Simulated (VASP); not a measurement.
Crystal: CdTe.

```
CELL_PARAMETERS angstrom
0.00000 3.28211 3.28211
3.28211 0.00000 3.28211
3.28211 3.28211 0.00000
ATOMIC_POSITIONS crystal
Cd 0.00000 0.00000 0.00000
Te 0.75000 0.75000 0.75000
```

```yaml
Program: VASP 6.6.1
Task: relaxation of cell and atoms
Functional: RPBE
Potentials_or_basis: VASP PAW PBE potentials, release 64 (Cd, Te)
Cutoff: 500 eV
k_mesh: 8 × 8 × 8
Occupations: gaussian, width 0.02 eV
Spin: no spin polarisation
```

At the start: pressure 2.6 GPa; volume 35.36 Å³/atom.

Where does the relaxation end?

Over 3 steps the energy falls by 19.9 meV/atom and the volume is 37.97 Å³/atom (+7.4 %); space group F-43m (No. 216, to 0.1 Å) before and after.

Step by step:
| step | energy change (eV) | largest force (eV/Å) | pressure (GPa) | volume (Å³) |
| --- | --- | --- | --- | --- |
| 1 | 0.0000 | 0.0000 | 2.61 | 70.71 |
| 2 | -0.0390 | 0.0000 | -0.32 | 76.76 |
| 3 | -0.0398 | 0.0000 | 0.01 | 75.94 |

Final structure:
```cif
data_structure
_symmetry_space_group_name_H-M 'P 1'
_symmetry_Int_Tables_number 1
_cell_length_a 4.7532
_cell_length_b 4.7532
_cell_length_c 4.7532
_cell_angle_alpha 60.000
_cell_angle_beta 60.000
_cell_angle_gamma 60.000
_cell_volume 75.94
loop_
_atom_site_label
_atom_site_type_symbol
_atom_site_fract_x
_atom_site_fract_y
_atom_site_fract_z
_atom_site_occupancy
Cd1 Cd 0.00000 0.00000 0.00000 1
Te1 Te 0.75000 0.75000 0.75000 1
```

Caveat: the PAW data sets were made with another functional, which shifts forces and pressure a little.

The RPBE cell relaxation behind this (2 atoms in its input) took 3.1 min of wall time on one MPI rank of Intel Xeon (Emerald Rapids). Command: `mpirun -np 1 vasp_std > vasp.out`. The host was shared, so the time is rough.
